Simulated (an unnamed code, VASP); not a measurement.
## Zn in VASP and in the unnamed code

File INCAR:

```
  PREC = Accurate
  ENCUT = 520
  EDIFF = 1E-8
  ISMEAR = -1
  SIGMA = 0.05
  LREAL = F
  LASPH = T
  NELM = 100
  ALGO = Normal
  ISIF = 2
  LWAVE = F
  LCHARG = F
  GGA = CA
  LEFG = T
  NBANDS = 19
```

KPOINTS

```
regular mesh
0
Gamma
  12 12 7
```

The input POSCAR:

```
Zn
1.0
    2.7850770257      0.0000000000      0.0000000000
   -1.3925385129      2.4119474558      0.0000000000
    0.0000000000      0.0000000000      4.5118247817
Zn
2
Direct
    0.2333333333      0.6166666667      0.1750000000
    0.7666666667      0.3833333333      0.8250000000
```

Input for the unnamed code:

```yaml
crystal:
  lattice:
    - [2.7850770257, 0.0, 0.0]
    - [-1.3925385129, 2.4119474558, 0.0]
    - [0.0, 0.0, 4.5118247817]
  atoms:
    - { symbol: Zn, position: [0.2333333333, 0.6166666667, 0.175] }
    - { symbol: Zn, position: [0.7666666667, 0.3833333333, 0.825] }
kpoints:
  mp_grid: { grid: [12, 12, 7] }
scf:
  occupations: { method: fermi_dirac, width: 0.05 }
hamiltonian:
  xc: lda
  pseudopotentials: { kind: paw }
output:
  forces: true
  stress: true
  eigenvalues: true
  efg: { contact_densities: true }
  populations: true
  write_density: true
  write_potential: true
  elf: true
  volumetric_format: npy
```

Change from the starting cell: shortest bond scaled by 0.7, PAW files.

Alike in both runs: task electric field gradients; functional LDA; k mesh 12 × 12 × 7; occupations fermi-dirac, width 0.05 eV; no spin polarisation.

|  | VASP | unnamed code |
| --- | --- | --- |
| version | VASP 6.6.1 | unnamed code |
| potentials or method | VASP PAW LDA potentials, release 64 (Zn) | PAW with the unnamed code's default frozen-core files, scalar-relativistic |
| plane-wave cutoff (eV) | 520 | 420 |
| valence electrons in the cell | 24 | 24 |

VASP gave:

| Quantity | Value |
| --- | --- |
| pressure (GPa) | 20.7 |
| traceless stress, the component that is largest in VASP (GPa) | 25.10 |
| rms of the force components (eV/Å) | 4.249 |
| size of Vzz on the site where it differs most (V/Å²) | 37.9 |

Task: Which values does the unnamed code return?

Result: Pressure (GPa): 19.5; traceless stress, the component that is largest in VASP (GPa): 24.46; rms of the force components (eV/Å): 4.131; size of Vzz on the site where it differs most (V/Å²): 22.0.

LDA's correlation is that of Perdew and Zunger in VASP and of Perdew and Wang (1992) in the unnamed code. Atom by atom the forces differ by 0.117 eV/Å (rms over components).

Time and hardware:

- unnamed code: 10 s of wall time on 1 thread of an Arm Neoverse V1, started by `dft run input.yaml --threads 1 --pin off --max-ram 2048MiB --backend cpu --events-out ev --progress --plain --runs-dir out`.

Each run was timed once on a shared host, so it is rough. A run may also have computed things that aren't shown. The unnamed code was a development build. These times show the scale of the cost.
